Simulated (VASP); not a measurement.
# Sr2AlO (P6/mmm) in VASP: relaxation of cell and atoms with PBE

Aim: the relaxation of cell and atoms of Sr2AlO with PBE.

All numbers are computed with VASP 6.6.1; they aren't measurements. Logs are shortened: lines on timing, memory, paths and dates and some standing lists are left out, and cuts for length are marked.

## 1. The cell of the first run

The structure is hexagonal, space group P6/mmm (No. 191). The conventional cell has a = 5.003 Å, b = 5.003 Å, c = 4.141 Å, α = 90.00°, β = 90.00°, γ = 120.00°. Sr (site symmetry -6m2) has 3 Sr at 2.89 Å and 3 O at 2.89 Å and 6 Al at 3.55 Å within 3.8 Å. Within 2.7 Å of Al (site symmetry 6/mmm) lie 2 O at 2.07 Å. O (site symmetry 6/mmm) has 2 Al at 2.07 Å within 2.7 Å.

The cell was generated, and may not be a known phase.

## 2. Relaxation of cell and atoms, PBE

File INCAR:

```
SYSTEM = Sr2AlO
  ALGO = Normal
  EDIFF = 1E-7
  EDIFFG = -0.08
  ENCUT = 1340
  GGA = PE
  GGA_COMPAT = .False.
  IBRION = 2
  ISIF = 3
  ISMEAR = 0
  LASPH = .True.
  LCHARG = .False.
  LREAL = .False.
  LWAVE = .False.
  NELM = 120
  NELMIN = 4
  NSW = 36
  PREC = Accurate
  SIGMA = 0.2
```

File KPOINTS:

```
k-points
0
Gamma
  5 5 5
  0 0 0
```

File POSCAR:

```
Sr2AlO
1.0
    5.0033222600      0.0000000000      0.0000000000
   -2.5016611300      4.3330041800      0.0000000000
    0.0000000000      0.0000000000      4.1407768400
Sr Al O
2 1 1
Direct
    0.3333333300      0.6666666700      0.5000000000
    0.6666666700      0.3333333300      0.5000000000
    0.0000000000      0.0000000000      0.0000000000
    0.0000000000      0.0000000000      0.5000000000
```

Potentials or basis: VASP PAW PBE potentials, release 64 (Sr_sv, Al, O_h).

On the command line:

```bash
cat potpaw_PBE.64/Sr_sv/POTCAR potpaw_PBE.64/Al/POTCAR potpaw_PBE.64/O_h/POTCAR > POTCAR
mpirun -np 1 vasp_std > vasp.out
```

OUTCAR:

```text
SYSTEM = Sr2AlO
   EDIFF = 1E-7
   EDIFFG = -0.08
   ENCUT = 1340
   GGA = PE
   IBRION = 2
   ISIF = 3
   ISMEAR = 0
   LASPH = .True.
   LREAL = .False.
   NELM = 120
   NELMIN = 4
   NSW = 36
   PREC = Accurate

 ion  position               nearest neighbor table
   1  0.333  0.667  0.500-   2 2.89   4 2.89   2 2.89   4 2.89   4 2.89   2 2.89   3 3.55   3 3.55
                             3 3.55   3 3.55   3 3.55   3 3.55   2 5.05   2 5.05   2 5.05   2 5.05
   2  0.667  0.333  0.500-   1 2.89   4 2.89   1 2.89   4 2.89   4 2.89   1 2.89   3 3.55   3 3.55
                             3 3.55   3 3.55   3 3.55   3 3.55   1 5.05   1 5.05   1 5.05   1 5.05
   3  0.000  0.000  0.000-   4 2.07   4 2.07   1 3.55   1 3.55   2 3.55   2 3.55   1 3.55   1 3.55
                             2 3.55   2 3.55   2 3.55   2 3.55   1 3.55   1 3.55
   4  0.000  0.000  0.500-   3 2.07   3 2.07   1 2.89   2 2.89   1 2.89   2 2.89   2 2.89   1 2.89

  LATTYP: Found a hexagonal cell.
 ALAT       =     5.0033222600
 C/A-ratio  =     0.8276054639

  Lattice vectors:

 A1 = (   5.0033222600,   0.0000000000,   0.0000000000)
 A2 = (  -2.5016611300,   4.3330041800,   0.0000000000)
 A3 = (   0.0000000000,   0.0000000000,   4.1407768400)

Analysis of symmetry for initial positions (statically):
=====================================================================
 Subroutine PRICEL returns:
 Original cell was already a primitive cell.

 Routine SETGRP: Setting up the symmetry group for a
 hexagonal supercell.

 Subroutine GETGRP returns: Found 24 space group operations
 (whereof 24 operations were pure point group operations)
 out of a pool of 24 trial point group operations.

The static configuration has the point symmetry D_6h.

Analysis of symmetry for dynamics (positions and initial velocities):
=====================================================================
 Subroutine PRICEL returns:
 Original cell was already a primitive cell.

 Routine SETGRP: Setting up the symmetry group for a
 hexagonal supercell.

 Subroutine GETGRP returns: Found 24 space group operations
 (whereof 24 operations were pure point group operations)
 out of a pool of 24 trial point group operations.

The dynamic configuration has the point symmetry D_6h.

 Subroutine INISYM returns: Found 24 space group operations
 (whereof 24 operations are pure point group operations),
 and found     1 'primitive' translations

----------------------------------------------------------------------------------------

                                     Primitive cell

  volume of cell :      89.7696

  direct lattice vectors                    reciprocal lattice vectors
     5.003322260  0.000000000  0.000000000     0.199867198  0.115393380  0.000000000
[... 90 lines left out ...]
   PSTRESS=    0.0 pullay stress
   NELECT =      29.0000    total number of electrons
   NUPDOWN=      -1.0000    fix difference up-down
   EMIN   =  10.00;   EMAX   =-10.00  energy-range for DOS
   EFERMI =   0.00;   METHOD = LEGACY
   ISMEAR =     0;   SIGMA  =   0.20  broadening in eV -4-tet -1-fermi 0-gaus
   EFERMI_NEDOS =   21; number of points for ismear=-14 and -15
   IALGO  =     38    algorithm
   IMIX   =      4    mixing-type and parameters
     AMIX     =   0.40;   BMIX     =  1.00
     AMIX_MAG =   1.60;   BMIX_MAG =  1.00
  volume/ion in A,a.u.               =      22.44       151.45
  Fermi-wavevector in a.u.,A,eV,Ry     =   1.123305  2.122739 17.168024  1.261814
  Thomas-Fermi vector in A             =   2.259970
   LORBIT       =      0    0 simple, 1 ext, 2 COOP (PROOUT), +10 PAW based schemes
   GGA     = PE    functional components
   LHFCALC =     F    Hartree Fock is set to
   AEXX    =    0.0000 exact exchange contribution
   IVDW    =     0    specifies the selected vdW correction
   LEPSILON=     F    determine dielectric tensor
   LRPA    =     F    only Hartree local field effects (RPA)
 conjugate gradient relaxation of ions
 non-spin polarized calculation
 Gauss-broadening in eV      SIGMA  =   0.20
  energy-cutoff  :     1340.00
  volume of cell :       89.77
 maximum number of plane-waves:     10037
 NGX is ok and might be reduce to    60

--------------------------------------- Ionic step        1  -------------------------------------------

 number of electron      29.0000000 magnetization

 Free energy of the ion-electron system (eV)
  ---------------------------------------------------
  ext. energy  EPLUGINS =         0.00000000
  ---------------------------------------------------
  free energy    TOTEN  =       -14.34539127 eV

  energy without entropy =      -14.32513418  energy(sigma->0) =      -14.33526272

------------------------ aborting loop because EDIFF is reached ----------------------------------------

  FORCE on cell =-STRESS in cart. coord.  units (eV):
  Direction    XX          YY          ZZ          XY          YZ          ZX
  --------------------------------------------------------------------------------------
  -------------------------------------------------------------------------------------
  Total        2.8913411      2.8913411     -5.6735691      0.0000000     -0.0000000      0.0000000
  in kB       51.6036591     51.6036591   -101.2599058      0.0000000     -0.0000000      0.0000000
  external PRESSURE =       0.6491375 kB  Pullay stress =       0.0000000 kB
[... 101 lines left out ...]
--------------------------------------- Ionic step        4  -------------------------------------------

 number of electron      29.0000000 magnetization

 E-fermi :   3.9420     XC(G=0):  -9.0877

 val. band max:        3.8473650707   @ k =   0.2000   0.2000   0.2000
 cond. band min:       4.2052681357   @ k =   0.0000   0.0000   0.4000
 fundamental gap:      0.3579030650
 Fermi energy:         3.9419794302

 k-point     1 :       0.0000    0.0000    0.0000
  band No.  band energies     occupation
      1     -32.4458      2.00000
      2     -32.2333      2.00000
      3     -15.5190      2.00000
      4     -14.9173      2.00000
      5     -14.9173      2.00000
      6     -14.1205      2.00000
[... 417 lines left out ...]
--------------------------------------- Ionic step        7  -------------------------------------------

 number of electron      29.0000001 magnetization

 Free energy of the ion-electron system (eV)
  ---------------------------------------------------
  ext. energy  EPLUGINS =         0.00000000
  ---------------------------------------------------
  free energy    TOTEN  =       -15.11902912 eV

  energy without entropy =      -15.10036358  energy(sigma->0) =      -15.10969635

 E-fermi :   3.6956     XC(G=0):  -8.9352

 val. band max:        3.6110506114   @ k =   0.2000   0.2000   0.2000
 cond. band min:       3.9866020942   @ k =   0.0000   0.0000   0.4000
 fundamental gap:      0.3755514828
 Fermi energy:         3.6956288819

 k-point     1 :       0.0000    0.0000    0.0000
  band No.  band energies     occupation
      1     -32.6613      2.00000
      2     -32.4930      2.00000
      3     -15.7031      2.00000
      4     -15.0696      2.00000
      5     -15.0696      2.00000
      6     -14.3919      2.00000
[... 335 lines left out ...]
  FREE ENERGIE OF THE ION-ELECTRON SYSTEM (eV)
  ---------------------------------------------------
  free  energy   TOTEN  =       -15.1190291210 eV

  energy  without entropy=      -15.1003635838  energy(sigma->0) =      -15.10969635

 reached required accuracy - stopping structural energy minimisation
```

CONTCAR:

```text
Sr2AlO
   1.00000000000000
     5.7007113736392503    0.0000000000000000    0.0000000000000000
    -2.8503556868196251    4.9369608685226929   -0.0000000000000000
     0.0000000000000000   -0.0000000000000000    3.6361099017392209
  Sr              Al              O
     2     1     1
Direct
     0.3333333300000021    0.6666666699999979    0.5000000000000000
     0.6666666699999979    0.3333333300000021    0.5000000000000000
     0.0000000000000000    1.0000000000000000    0.0000000000000000
     0.0000000000000000    1.0000000000000000    0.5000000000000000

  0.00000000E+00  0.00000000E+00  0.00000000E+00
  0.00000000E+00  0.00000000E+00  0.00000000E+00
  0.00000000E+00  0.00000000E+00  0.00000000E+00
  0.00000000E+00  0.00000000E+00  0.00000000E+00
```

Run time: 10 min. Hardware: 1 thread of Intel Xeon Platinum 8259CL at 2.50GHz (Skylake/Cascade Lake), shared host; peak memory 0.51 GiB.

What came out:

- Free energy: -15.1190 eV
- Relaxed volume: 25.58 Å³/atom
- Relaxed cell: a = 5.701 Å, b = 5.701 Å, c = 3.636 Å, α = 90.00°, β = 90.00°, γ = 120.00°
- Space group after relaxing (to 0.1 Å): P6/mmm (No. 191)
- Energy gained by relaxing: 193.4 meV/atom
- Ionic steps: 7
- Pressure after relaxing: 0.1 GPa
- Band gap on the k mesh: zero (an odd number of electrons rules out a gap without spin polarisation)

Step by step:
```csv
step,energy change (eV),largest force (eV/Å),pressure (GPa),volume (Å³)
1,0.0000,0.0000,0.06,89.77
2,-0.4755,0.0000,1.55,89.56
3,-0.6073,0.0000,4.49,88.94
4,-0.7619,0.0000,0.75,98.51
5,-0.7719,0.0000,-0.41,102.68
6,-0.7722,0.0000,-0.27,102.14
7,-0.7736,0.0000,0.09,102.34
```

Final structure:
```
Sr Al O
1.0
     5.70071    0.00000    0.00000
    -2.85036    4.93696    0.00000
     0.00000    0.00000    3.63611
Sr Al O
2 1 1
Direct
  0.33333 0.66667 0.50000
  0.66667 0.33333 0.50000
  0.00000 0.00000 0.00000
  0.00000 0.00000 0.50000
```

Levels at points of the mesh, in eV from the Fermi level:
```
           k point  band 13  band 14  band 15  band 16  band 17  band 18
(0.00, 0.00, 0.00)    -3.91     1.19     1.60     1.76     1.76     1.77
```

The gap in the log of VASP goes by the Fermi energy; the results here count the filled bands.